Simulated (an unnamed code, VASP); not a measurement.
**Si: VASP beside the unnamed code**

```
Si
1.0
     2.30263   -3.92649    0.00000
     2.30263    3.92649    0.00000
     0.00000    0.00000    3.71151
Si
4
Direct
  0.14980 0.85020 0.13304
  0.64980 0.35020 0.36696
  0.85020 0.14980 0.86696
  0.35020 0.64980 0.63304
```

Alike in both runs: functional r2SCAN; k mesh 4 × 4 × 6; occupations gaussian, width 0.1 eV; no spin polarisation.

The unnamed code relaxed the structure, and its values are those at the end. VASP's run is a single point on that final structure, the one shown.

|  | VASP | unnamed code |
| --- | --- | --- |
| version | VASP 6.6.1 | unnamed code |
| potentials or method | VASP PAW PBE potentials, release 64 (Si) | scalar-relativistic, plane waves, PAW |
| plane-wave cutoff (eV) | 520 | 500 |
| valence electrons in the cell | 16 | 16 |

The unnamed code gave:

| Quantity | Value |
| --- | --- |
| gap on the k mesh at the Fermi level (eV) | none |
| pressure (GPa) | 0.0 |
| rms of the force components (eV/Å) | 0.004 |

Problem. What did VASP give for the same quantities?

Solution. gap on the k mesh at the Fermi level (eV): none; pressure (GPa): -0.1; rms of the force components (eV/Å): 0.010.

VASP's potentials were made for PBE, not for r2SCAN. A gap of «none» marks a metal or a gap that the smearing closes.

The k mesh is coarse, so the values compare programs but aren't converged.
